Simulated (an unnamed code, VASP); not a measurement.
## MgSe in VASP and in the unnamed code

```
CELL_PARAMETERS angstrom
-0.03557 2.92956 2.92956
2.92956 -0.03557 2.92956
2.92956 2.92956 -0.03557
ATOMIC_POSITIONS crystal
Mg 0.99883 0.99883 0.99883
Se 0.25117 0.25117 0.25117
```

Alike in both runs: task single point; functional LDA; k mesh 6 × 6 × 6; no spin polarisation.

|  | VASP | unnamed code |
| --- | --- | --- |
| version | VASP 6.6.1 | unnamed code |
| potentials or method | VASP PAW LDA potentials, release 64 (Mg, Se), cutoff 600 eV | scalar-relativistic, plane waves, PAW |
| occupations | gaussian, width 0.01 eV | fixed |
| valence electrons in the cell | 8 | 26 |

The unnamed code gave:

| Item | Value |
| --- | --- |
| gap on the k mesh at the Fermi level (eV) | 2.42 |
| least direct gap on the mesh (eV) | 2.42 |
| pressure (GPa) | -0.6 |
| traceless stress, the component that is largest in VASP (GPa) | 0.29 |

What did VASP give for the same quantities?

gap on the k mesh at the Fermi level (eV): 2.44; least direct gap on the mesh (eV): 2.44; pressure (GPa): -0.7; traceless stress, the component that is largest in VASP (GPa): 0.29.

LDA's correlation is that of Perdew and Zunger in VASP and of Perdew and Wang (1992) in the unnamed code. VASP's potentials hold 8 valence electrons a cell and the unnamed code's 26, so a difference there can come from the potentials and not from the codes.

Run times:

- unnamed code: 0.79 s of wall time on 4 threads of an Intel Xeon Platinum 8559C (Emerald Rapids), started by `dft run input.yaml --threads 4 --pin off --max-ram 10240MiB --backend cpu --events-out ev --progress --plain --runs-dir out`.

Each time is that of a single run on a host shared with other jobs, which can slow it. A run may also have computed things that aren't shown. The unnamed code was a development build.
